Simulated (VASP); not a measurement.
Runs of VASP 6.6.1 on GaGe. The structure is that of space group F-43m (No. 216), or close to it. The cells are those of the table. 

```csv
level,spin,U,cell,k mesh,cutoff (eV),smearing,gap on the mesh (eV),pressure (GPa)
r2SCAN+U,off,Ga d U = 2.8 eV,"a = 4.062 Å, angles 60.0°, 2 atoms",2 × 2 × 2,550,gaussian 0.1 eV,none,0.9
PBE,off,-,"a = 4.098 Å, angles 60.0°, 2 atoms",6 × 6 × 6,500,tetrahedron,none,0.7
PBE,"non-collinear, zero start, SOC",-,"a = 4.098 Å, angles 60.0°, 2 atoms",4 × 4 × 4,500,gaussian 0.1 eV,-,-0.4
RPBE+D4,off,-,"a = 4.098 Å, angles 60.0°, 2 atoms",4 × 4 × 4,500,gaussian 0.1 eV,none,(a)
PBE,off,-,"a = 4.098 Å, angles 60.0°, 2 atoms",4 × 4 × 4,500,gaussian 0.1 eV,none,-0.4
```

Alike in all rows: task single point; potentials or basis VASP PAW PBE potentials, release 64 (Ga_d, Ge_d).

Task: Fill in the values left out.

Result: (a) -3.2.

Caveats: some runs use coarse meshes; an odd number of electrons without spin polarisation forces a metal (at least some runs); a magnetic or distorted state may lie lower (at least some runs); the PAW data sets were made with another functional, which shifts forces and pressure a little (at least some runs); U without spin polarisation on a metal has little footing (at least some runs); the U is typed as a test and isn't derived for this compound (at least some runs); tetrahedron occupations give inexact forces and stress in metals (at least some runs).

A k mesh can miss the band edges, and rows without SOC leave out spin-orbit coupling on Ga, Ge.

A gap of «none» marks levels without a gap at the run's occupations.

Wall-clock times with 2 atoms in the input: PBE single point (2 runs), 5.9 to 20 s each; RPBE+D4 single point, 16 s; PBE single point with spin-orbit coupling, 29 s; r2SCAN+U single point, 48 s. They ran on one MPI rank of Intel Xeon (Emerald Rapids) or Intel Xeon 8481C. Launch command of the longest: `mpirun -np 1 vasp_std > vasp.out`. Each time covers all that its run computed. The hosts were shared with other jobs.
